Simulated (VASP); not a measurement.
The system is GaSb4.

```xyz
5
Lattice="4.4861 0.0000 0.0000 0.0000 4.4861 0.0000 0.0000 0.0000 7.3443" Properties=species:S:1:pos:R:3 pbc="T T T"
Ga    2.2431    2.2431    0.0000
Sb    0.0000    2.2431    5.1739
Sb    2.2431    0.0000    5.1739
Sb    0.0000    2.2431    2.1705
Sb    2.2431    0.0000    2.1705
```

The cell was generated, and may not be a known phase.

| Quantity | Value |
| --- | --- |
| Program | VASP 6.6.1 |
| Task | relaxation of cell and atoms |
| Functional | PBE |
| Potentials or basis | VASP PAW PBE potentials, release 64 (Ga_d, Sb) |
| Cutoff | 600 eV |
| k mesh | 8 × 8 × 6 |
| Occupations | gaussian, width 0.1 eV |
| Spin | no spin polarisation |

At the start: pressure 0.3 GPa; volume 29.56 Å³/atom.

Task: How do energy, volume and symmetry change on relaxing?

Result: Over 7 steps the energy falls by 2.4 meV/atom and the volume is 29.90 Å³/atom (+1.2 %); space group P4/mmm (No. 123, to 0.1 Å) before and after.

The path:
| step | energy change (eV) | largest force (eV/Å) | pressure (GPa) | volume (Å³) |
| --- | --- | --- | --- | --- |
| 1 | 0.0000 | 0.1136 | 0.31 | 147.81 |
| 2 | -0.0095 | 0.0688 | 0.01 | 149.03 |
| 3 | -0.0118 | 0.0260 | -0.18 | 150.01 |
| 4 | -0.0121 | 0.0148 | 0.09 | 149.28 |
| 5 | -0.0122 | 0.0006 | -0.05 | 149.54 |
| 6 | -0.0122 | 0.0025 | 0.02 | 149.49 |
| 7 | -0.0122 | 0.0008 | 0.00 | 149.52 |

Final structure:
```xyz
5
Lattice="4.5354 0.0000 0.0000 0.0000 4.5354 0.0000 0.0000 0.0000 7.2689" Properties=species:S:1:pos:R:3 pbc="T T T"
Ga    2.2677    2.2677    0.0000
Sb    0.0000    2.2677    5.1095
Sb    2.2677    0.0000    5.1095
Sb    0.0000    2.2677    2.1593
Sb    2.2677    0.0000    2.1593
```

Caveat: the highest band is partly filled, so the run has too few bands; an odd number of electrons without spin polarisation forces a metal; a magnetic or distorted state may lie lower.

Cost: the PBE cell relaxation behind this (5 atoms in its input) took 17 min (wall time) on one MPI rank of virtual AMD Turin. The command was `mpirun -np 1 vasp_std > vasp.out`. The host was shared with other jobs, which can slow a run.
